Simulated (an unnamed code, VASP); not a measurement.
**Sc2F in VASP and in the unnamed code**

```
CELL_PARAMETERS angstrom
4.18027 0.00000 0.00000
0.00000 4.18027 0.00000
0.00000 0.00000 6.01798
ATOMIC_POSITIONS crystal
Sc 0.00000 0.50000 0.20300
Sc 0.00000 0.50000 0.70300
Sc 0.50000 0.00000 0.29700
Sc 0.50000 0.00000 0.79700
F 0.00000 0.00000 0.00000
F 0.50000 0.50000 0.50000
```

Alike in both runs: task single point; functional r2SCAN; k mesh 4 × 4 × 4; occupations gaussian, width 0.1 eV; no spin polarisation.

|  | VASP | unnamed code |
| --- | --- | --- |
| version | VASP 6.6.1 | unnamed code |
| potentials or method | VASP PAW PBE potentials, release 64 (Sc_sv, F) | scalar-relativistic, plane waves, PAW |
| plane-wave cutoff (eV) | 520 | 500 |
| valence electrons in the cell | 58 | 58 |

The unnamed code gave:

- gap on the k mesh at the Fermi level (eV): none
- pressure (GPa): 1.2
- traceless stress, the component that is largest in VASP (GPa): 0.46
- rms of the force components (eV/Å): 0.401

Question: Which values does VASP return?

Answer: gap on the k mesh at the Fermi level (eV): none; pressure (GPa): 1.4; traceless stress, the component that is largest in VASP (GPa): 0.42; rms of the force components (eV/Å): 0.396.

VASP's potentials were made for PBE, not for r2SCAN. Atom by atom the forces differ by 0.005 eV/Å (rms over components). A gap of «none» marks a metal or a gap that the smearing closes.

The k mesh is coarse, so the values compare programs but aren't converged.

How long it took:

- unnamed code: 11 s of wall time on 1 thread of an Arm Neoverse V2, started by `dft run input.yaml --threads 1 --pin off --max-ram 2560MiB --backend cpu --events-out ev --progress --plain --runs-dir out`.

Each run was timed once on a shared host, so it is rough. A time includes anything else that the run computed. The unnamed code was a development build. These times show the scale of the cost.
